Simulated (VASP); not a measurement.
A run of VASP 6.6.1 is set up as follows.

The input INCAR:

```
PREC     = Accurate       # precision mode
ENCUT    = 520            # plane-wave cutoff, eV
EDIFF    = 1E-7           # SCF threshold, eV
ISMEAR   = 0              # smearing method
SIGMA    = 0.01           # smearing width, eV
LREAL    = F              # projectors in reciprocal space
LASPH    = T              # aspherical terms in the spheres
NELM     = 60             # most SCF steps
ALGO     = Normal         # electronic algorithm
ISIF     = 2              # what is computed and relaxed
LWAVE    = F              # write WAVECAR
LCHARG   = F              # write CHGCAR
LDIPOL   = T            
IDIPOL   = 3            
DIPOL    = 0.5 0.5 0.308
GGA      = PE             # functional
NBANDS   = 15             # bands
```

Contents of KPOINTS:

```
regular mesh
0
Gamma
  12 12 1
```

POSCAR

```
MgIF
1.0
    3.7136410535      0.0000000000      0.0000000000
   -1.8568205267      3.2161074928      0.0000000000
    0.0000000000      0.0000000000     29.2555049944
Mg F I
1 1 1
Direct
    0.0000000000      0.0000000000      0.3194890822
    0.3333333333      0.6666666667      0.3460913384
    0.6666666667      0.3333333333      0.2573228075
```

Potentials or basis: VASP PAW PBE potentials, release 64 (Mg, F, I).

The run is started by

```console
$ cat potpaw_PBE.64/Mg/POTCAR potpaw_PBE.64/F/POTCAR potpaw_PBE.64/I/POTCAR > POTCAR
$ mpirun -np 1 vasp_std > vasp.out
```

Predict the largest force.

0.138 eV/Å.

Estimate the band gap on the k mesh.

1.48 eV, direct.

Forces on the atoms (eV/Å):
```
Mg   0.000  0.000  0.057
F    0.000  0.000  0.081
I    0.000  0.000 -0.138
```

Caveat: spin-orbit coupling is left out, which moves the levels of the heavy elements.

Time and hardware: the PBE single point behind this (3 atoms in its input) took 3.2 min (wall time) on one MPI rank of Intel Xeon 6975P-C. The host was shared, so the time is rough.
